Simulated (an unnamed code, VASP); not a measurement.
# One calculation of NaTa3O2, two programs

```
Na Ta O
1.0
     3.04374    0.00000    0.00000
    -1.52187    2.63596    0.00000
     0.00000    0.00000   10.46105
Na Ta O
1 3 2
Cartesian
  0.0000 0.0000 5.2305
  0.0000 0.0000 0.0000
  1.5219 0.8787 8.1095
  0.0000 1.7573 2.3515
  1.5219 0.8787 3.6330
  0.0000 1.7573 6.8281
```

Change from the starting cell: species swapped into the Ba2ClF3 type (P-3m1, No. 164).

Alike in both runs: functional PBE; k mesh 6 × 6 × 2; occupations gaussian, width 0.1 eV; no spin polarisation.

The unnamed code relaxed the structure, and its values are those at the end. VASP's run is a single point on that final structure, the one shown.

|  | VASP | unnamed code |
| --- | --- | --- |
| version | VASP 6.6.1 | unnamed code |
| potentials or method | VASP PAW PBE potentials, release 64 (Na_pv, Ta_pv, O) | scalar-relativistic, plane waves, PAW |
| plane-wave cutoff (eV) | 600 | 420 |
| valence electrons in the cell | 52 | 60 |

```csv
,VASP,unnamed code,unnamed code less VASP
gap on the k mesh at the Fermi level (eV),none,none,-
pressure (GPa),0.1,-0.1,-0.15
rms of the force components (eV/Å),0.020,0.005,-0.0146
```

A gap of «none» marks a metal or a gap that the smearing closes. The functional is the same, so the differences come from potentials, cutoffs and numerics. VASP's potentials hold 52 valence electrons a cell and the unnamed code's 60, so a difference there can come from the potentials and not from the codes.

The k mesh is coarse, so the values compare programs but aren't converged. Neither program's run includes spin-orbit coupling.

Cost of the runs:

|  | unnamed code | VASP |
| --- | --- | --- |
| wall time | 31 s | not given |
| run on | 1 thread | 1 core |
| processor | Intel Xeon at 2.5 GHz (Skylake/Cascade Lake) | Intel Xeon 8259CL |
| launch command | `dft run input.yaml --threads 1 --pin off --max-ram 2560MiB --backend cpu --events-out ev --progress --plain --runs-dir out` | `mpirun -np 1 vasp_std > vasp.out` |

Each run was timed once on a shared host, so it is rough. The unnamed code's time covers its whole relaxation, of 5 steps. The unnamed code was a development build.
